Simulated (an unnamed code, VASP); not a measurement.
# One calculation of Hf2ClO4, two programs

The input INCAR:

```
SYSTEM = Hf2ClO4
ALGO = Normal
DIPOL = 0.5 0.5 0.316
EDIFF = 1E-6
ENCUT = 520
GGA = PE
GGA_COMPAT = .False.
IDIPOL = 3
ISIF = 2
ISMEAR = 0
ISPIN = 2
IVDW = 12
LASPH = .True.
LCHARG = .False.
LDIPOL = .True.
LMAXMIX = 4
LORBIT = 11
LREAL = .False.
LWAVE = .False.
MAGMOM = 0 0 0 0 0 0 1
NBANDS = 38
NELM = 200
NELMDL = -8
PREC = Accurate
SIGMA = 0.05
```

Contents of KPOINTS:

```
k-points
0
Gamma
  9 9 1
  0 0 0
```

POSCAR

```
Hf2ClO4
1.0
    3.5874453701      0.0000000000      0.0000000000
   -1.7937226850      3.1068188252      0.0000000000
    0.0000000000      0.0000000000     21.4612281329
O Hf Cl
4 2 1
Direct
    0.0000000000      0.0000000000      0.1863826234
    0.3333333333      0.6666666667      0.2546251504
    0.6666666667      0.3333333333      0.3182215794
    0.0000000000      0.0000000000      0.3895969085
    0.6666666667      0.3333333333      0.2205038869
    0.3333333333      0.6666666667      0.3527665830
    0.3333333333      0.1666666667      0.4921073513
```

Input for the unnamed code:

```yaml
crystal:
  lattice:
    - [3.5874453701, 0.0, 0.0]
    - [-1.793722685, 3.1068188252, 0.0]
    - [0.0, 0.0, 21.4612281329]
  atoms:
    - { symbol: O, position: [0.0, 0.0, 0.1863826234] }
    - { symbol: Hf, position: [0.6666666667, 0.3333333333, 0.2205038869] }
    - { symbol: O, position: [0.3333333333, 0.6666666667, 0.2546251504] }
    - { symbol: O, position: [0.6666666667, 0.3333333333, 0.3182215794] }
    - { symbol: Hf, position: [0.3333333333, 0.6666666667, 0.352766583] }
    - { symbol: O, position: [0.0, 0.0, 0.3895969085] }
    - { symbol: Cl, position: [0.3333333333, 0.1666666667, 0.4921073513], spin: 1.0 }
basis:
  ecutwfc: 420
kpoints:
  mp_grid: { grid: [9, 9, 1] }
hamiltonian:
  xc: pbe
  pseudopotentials: { kind: paw, paw: { folder: soft_1 } }
  dispersion: d3bj
scf:
  occupations: { method: gaussian, width: 0.05 }
output:
  forces: true
  eigenvalues: true
  populations: true
magnetization:
  spin_polarized: true
efield:
  axis: 3
  dipole_correction: true
  ramp_width: 0.04
```

Alike in both runs: task single point; functional PBE; dispersion D3(BJ); k mesh 9 × 9 × 1; occupations gaussian, width 0.05 eV; collinear spin.

|  | VASP | unnamed code |
| --- | --- | --- |
| version | VASP 6.6.1 | unnamed code |
| potentials or method | VASP PAW PBE potentials, release 64 (O, Hf_pv, Cl) | scalar-relativistic, plane waves, PAW |
| plane-wave cutoff (eV) | 520 | 420 |
| valence electrons in the cell | 51 | 83 |

|  | VASP | unnamed code | unnamed code less VASP |
| --- | --- | --- | --- |
| gap on the k mesh at the Fermi level (eV) | 0.11 | 0.07 | -0.047 |
| least direct gap on the mesh (eV) | 0.40 | 0.35 | -0.050 |
| rms of the force components (eV/Å) | 0.340 | 0.350 | +0.0101 |
| net moment per atom (μB) | 0.14 | 0.14 | 0.000 |
| size of the moment on the site where the two differ most (μB) | 0.17 | 0.19 | +0.018 |

Site moments also hang on the region over which each program counts them. VASP's potentials hold 51 valence electrons a cell and the unnamed code's 83, so a difference there can come from the potentials and not from the codes.

Spin-orbit coupling is off throughout.

Run times:

- unnamed code: 112 s of wall time on 1 thread of an Arm Neoverse V2, started by `dft run input.yaml --threads 1 --pin off --max-ram 3072MiB --backend cpu --events-out ev --progress --plain --runs-dir out`.

Each run was timed once on a shared host, so it is rough. A time includes anything else that the run computed. The unnamed code was a development build.
